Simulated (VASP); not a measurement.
# CmC (F-43m) in VASP: notebook, part 2 of 3

VASP 6.6.1. The steps go on from the part before.

## (3) Single point, PBE, collinear spin

This run uses another cell than the first one, of 19.81 Å³/atom.

File INCAR:

```
ALGO     = Normal         # electronic algorithm
EDIFF    = 1E-6           # SCF threshold, eV
ENCUT    = 520            # plane-wave cutoff, eV
GGA      = PE             # functional
ISIF     = 2              # what is computed and relaxed
ISMEAR   = 0              # smearing method
ISPIN    = 2              # spin polarisation
LASPH    = True           # aspherical terms in the spheres
LCHARG   = False          # write CHGCAR
LMAXMIX  = 6              # l up to which the mixer works
LORBIT   = 11             # projections on sites
LREAL    = False          # projectors in reciprocal space
LWAVE    = False          # write WAVECAR
MAGMOM   = 6.52 0         # initial moments
NBANDS   = 22             # bands
NELM     = 150            # most SCF steps
PREC     = Accurate       # precision mode
SIGMA    = 0.05           # smearing width, eV
```

File KPOINTS:

```
k-points
0
Gamma
  10 10 10
```

File POSCAR:

```
CmC
1.0
    0.0000000000      2.7059719712      2.7059719712
    2.7059719712      0.0000000000      2.7059719712
    2.7059719712      2.7059719712      0.0000000000
Cm C
1 1
Direct
    0.0000000000      0.0000000000      0.0000000000
    0.2500000000      0.2500000000      0.2500000000
```

Potentials or basis: VASP PAW PBE potentials, release 64 (Cm, C).

On the command line:

```console
> cat potpaw_PBE.64/Cm/POTCAR potpaw_PBE.64/C/POTCAR > POTCAR
> mpirun -np 1 vasp_std > vasp.out
```

OUTCAR:

```text
EDIFF = 1E-6
   ENCUT = 520
   GGA = PE
   ISIF = 2
   ISMEAR = 0
   ISPIN = 2
   LASPH = True
   LORBIT = 11
   LREAL = False
   NELM = 150
   PREC = Accurate

 ion  position               nearest neighbor table
   1  0.000  0.000  0.000-   2 2.34   2 2.34   2 2.34   2 2.34
   2  0.250  0.250  0.250-   1 2.34   1 2.34   1 2.34   1 2.34

  LATTYP: Found a face centered cubic cell.
 ALAT       =     5.4119439424

  Lattice vectors:

 A1 = (   0.0000000000,   2.7059719712,   2.7059719712)
 A2 = (   2.7059719712,   0.0000000000,   2.7059719712)
 A3 = (   2.7059719712,   2.7059719712,   0.0000000000)

Analysis of symmetry for initial positions (statically):
=====================================================================
 Subroutine PRICEL returns:
 Original cell was already a primitive cell.

 Routine SETGRP: Setting up the symmetry group for a
 face centered cubic supercell.

 Subroutine GETGRP returns: Found 24 space group operations
 (whereof 24 operations were pure point group operations)
 out of a pool of 48 trial point group operations.

The static configuration has the point symmetry T_d .

Analysis of symmetry for dynamics (positions and initial velocities):
=====================================================================
 Subroutine PRICEL returns:
 Original cell was already a primitive cell.

 Routine SETGRP: Setting up the symmetry group for a
 face centered cubic supercell.

 Subroutine GETGRP returns: Found 24 space group operations
 (whereof 24 operations were pure point group operations)
 out of a pool of 48 trial point group operations.

The dynamic configuration has the point symmetry T_d .

Analysis of structural, dynamic, and magnetic symmetry:
=====================================================================
 Subroutine PRICEL returns:
[... 141 lines left out ...]
 Gauss-broadening in eV      SIGMA  =   0.05
  energy-cutoff  :      520.00
  volume of cell :       39.63
 maximum number of plane-waves:      1090
   NGX = 15   NGY = 15   NGZ = 15

 number of electron      21.9999999 magnetization       6.0144144

 Free energy of the ion-electron system (eV)
  ---------------------------------------------------
  ext. energy  EPLUGINS =         0.00000000
  ---------------------------------------------------
  free energy    TOTEN  =       -26.18815662 eV

  energy without entropy =      -26.18692962  energy(sigma->0) =      -26.18754312

 E-fermi :   7.0742     XC(G=0): -10.6846

 val. band max:        7.0689444588   @ k =   0.3000   0.2000   0.0000
 cond. band min:       7.0909960966   @ k =   0.5000   0.5000   0.0000
 fundamental gap:      0.0220516378
 Fermi energy:         7.0741897906

 spin component 1

 k-point     1 :       0.0000    0.0000    0.0000
  band No.  band energies     occupation
      1     -43.6724      1.00000
      2     -13.2279      1.00000
      3     -13.2279      1.00000
      4     -13.2279      1.00000
      5      -2.4224      1.00000
      6       4.6912      1.00000
[... 589 lines left out ...]
     21      16.5759      0.00000
     22      19.5688      0.00000

 [... further k-points ...]

 spin component 2

 k-point     1 :       0.0000    0.0000    0.0000
  band No.  band energies     occupation
      1     -40.1915      1.00000
      2     -10.6986      1.00000
      3     -10.6986      1.00000
      4     -10.6986      1.00000
      5      -2.8193      1.00000
      6       5.2002      1.00000
[... 589 lines left out ...]
     21      17.6024      0.00000
     22      20.3679      0.00000

 [... further k-points ...]
[... 5 lines left out ...]
  --------------------------------------------------------------------------------------
  -------------------------------------------------------------------------------------
  Total       -0.2012828     -0.2012828     -0.2012828      0.0000000      0.0000000      0.0000000
  in kB       -8.1379954     -8.1379954     -8.1379954      0.0000000      0.0000000      0.0000000
  external PRESSURE =      -8.1379954 kB  Pullay stress =       0.0000000 kB

 VOLUME and BASIS-vectors are now :
 -----------------------------------------------------------------------------
  energy-cutoff  :      520.00
  volume of cell :       39.63
      direct lattice vectors                 reciprocal lattice vectors
     0.000000000  2.705971971  2.705971971    -0.184776489  0.184776489  0.184776489
     2.705971971  0.000000000  2.705971971     0.184776489 -0.184776489  0.184776489
     2.705971971  2.705971971  0.000000000     0.184776489  0.184776489 -0.184776489

 POSITION                                       TOTAL-FORCE (eV/Angst)
 -----------------------------------------------------------------------------------
      0.00000      0.00000      0.00000         0.000000      0.000000      0.000000
      1.35299      1.35299      1.35299        -0.000000     -0.000000     -0.000000
 -----------------------------------------------------------------------------------
    total drift:                                0.000000      0.000000      0.000000

  FREE ENERGIE OF THE ION-ELECTRON SYSTEM (eV)
  ---------------------------------------------------
  free  energy   TOTEN  =       -26.1881566229 eV

  energy  without entropy=      -26.1869296244  energy(sigma->0) =      -26.18754312

 total charge

# of ion       s       p       d       f       tot
--------------------------------------------------
    1        2.205   6.234   1.013   6.942  16.393
    2        0.925   1.408   0.000   0.000   2.333
--------------------------------------------------
tot          3.130   7.642   1.013   6.942  18.726

 magnetization (x)

# of ion       s       p       d       f       tot
--------------------------------------------------
    1        0.027  -0.110   0.092   6.283   6.293
    2       -0.026  -0.337   0.000   0.000  -0.363
--------------------------------------------------
tot          0.001  -0.447   0.092   6.283   5.930
```

OSZICAR:

```text
N       E                     dE             d eps       ncg     rms          rms(c)
DAV:   1     0.152801966779E+03    0.15280E+03   -0.96600E+03  4232   0.130E+03
DAV:   2    -0.124023521586E+01   -0.15404E+03   -0.14088E+03  4450   0.264E+02
DAV:   3    -0.263813857117E+02   -0.25141E+02   -0.23964E+02  5066   0.102E+02
DAV:   4    -0.278136797893E+02   -0.14323E+01   -0.14245E+01  6224   0.218E+01
DAV:   5    -0.278241980301E+02   -0.10518E-01   -0.10514E-01  5012   0.193E+00    0.345E+01
DAV:   6    -0.273406156952E+02    0.48358E+00   -0.11824E+01  4824   0.477E+01    0.359E+01
DAV:   7    -0.261880910504E+02    0.11525E+01   -0.15760E+00  6148   0.160E+01    0.227E+01
DAV:   8    -0.261539945686E+02    0.34096E-01   -0.49230E-01  5584   0.595E+00    0.117E+01
DAV:   9    -0.261763312780E+02   -0.22337E-01   -0.12118E-01  5338   0.217E+00    0.500E+00
DAV:  10    -0.261868086819E+02   -0.10477E-01   -0.25559E-02  6362   0.128E+00    0.101E+00
DAV:  11    -0.261882480809E+02   -0.14394E-02   -0.54677E-03  5266   0.611E-01    0.638E-01
DAV:  12    -0.261882285564E+02    0.19524E-04   -0.68471E-04  5090   0.212E-01    0.434E-01
DAV:  13    -0.261881259255E+02    0.10263E-03   -0.78168E-04  6078   0.344E-01    0.141E-01
DAV:  14    -0.261881531337E+02   -0.27208E-04   -0.11128E-04  5582   0.788E-02    0.495E-02
DAV:  15    -0.261881560330E+02   -0.28993E-05   -0.14287E-05  5224   0.257E-02    0.140E-02
DAV:  16    -0.261881566229E+02   -0.58989E-06   -0.25998E-06  4876   0.987E-03
   1 F= -.26188157E+02 E0= -.26187543E+02  d E =-.122700E-02  mag=     6.0146
```

It took 41 s on 1 thread of Intel Xeon 6975P-C (Granite Rapids), shared host; peak memory 0.24 GiB.

What came out:

| Property | Result |
| --- | --- |
| Free energy | -26.1882 eV |
| Pressure | -0.8 GPa |
| Band gap on the k mesh | zero (filled and empty bands overlap) |
| Net moment | 6.01 μB per cell |
| Site moments | Cm +6.29; C -0.36 μB |
| Valence electrons inside the program's atomic spheres | Cm 16.39; C 2.33 |

Caveat: the magnetic or orbital state may not be the lowest; spin-orbit coupling is left out, which moves the levels of the heavy elements.

## (4) Single point, PBE, non-collinear spin, typed start, spin-orbit coupling

This run uses another cell than the first one, of 19.81 Å³/atom.

File INCAR:

```
PREC     = Accurate       # precision mode
ENCUT    = 520            # plane-wave cutoff, eV
EDIFF    = 1E-6           # SCF threshold, eV
ISMEAR   = 0              # smearing method
SIGMA    = 0.05           # smearing width, eV
LREAL    = F              # projectors in reciprocal space
LASPH    = T              # aspherical terms in the spheres
NELM     = 150            # most SCF steps
ALGO     = Normal         # electronic algorithm
ISIF     = 2              # what is computed and relaxed
LWAVE    = F              # write WAVECAR
LCHARG   = F              # write CHGCAR
MAGMOM   = 0 0 6 0 0 0    # initial moments
LORBIT   = 11             # projections on sites
LSORBIT  = T              # spin-orbit coupling
GGA_COMPAT= F            
LORBMOM  = T            
LMAXMIX  = 6              # l up to which the mixer works
GGA      = PE             # functional
NBANDS   = 34             # bands
```

File KPOINTS:

```
regular mesh
0
Gamma
  10 10 10
```

POSCAR is that of step 3.

On the command line:

```console
> cat potpaw_PBE.64/Cm/POTCAR potpaw_PBE.64/C/POTCAR > POTCAR
> mpirun -np 1 vasp_ncl > vasp.out
```

It took 17 min on 1 thread of Intel Xeon 6975P-C (Granite Rapids), shared host; peak memory 0.66 GiB.

The run converged. Its results:

| Quantity | Value |
| --- | --- |
| Free energy | -30.2826 eV |
| Pressure | -2.3 GPa |
| Net moment | 5.76 μB per cell |
| Valence electrons inside the program's atomic spheres | Cm 17.28; C 2.33 |

Stress tensor (GPa, compression positive):
```
-2.21  0.00  0.00
 0.00 -2.21  0.00
 0.00  0.00 -2.51
```

Moments on the atoms (μB; x, y, z):
```
Cm   0.00  0.00  6.08
C    0.00  0.00 -0.31
```

Caveat: the magnetic or orbital state may not be the lowest.

(Part 2 of 3 ends here.)

The gap in the log of VASP goes by the Fermi energy; the results here count the filled bands.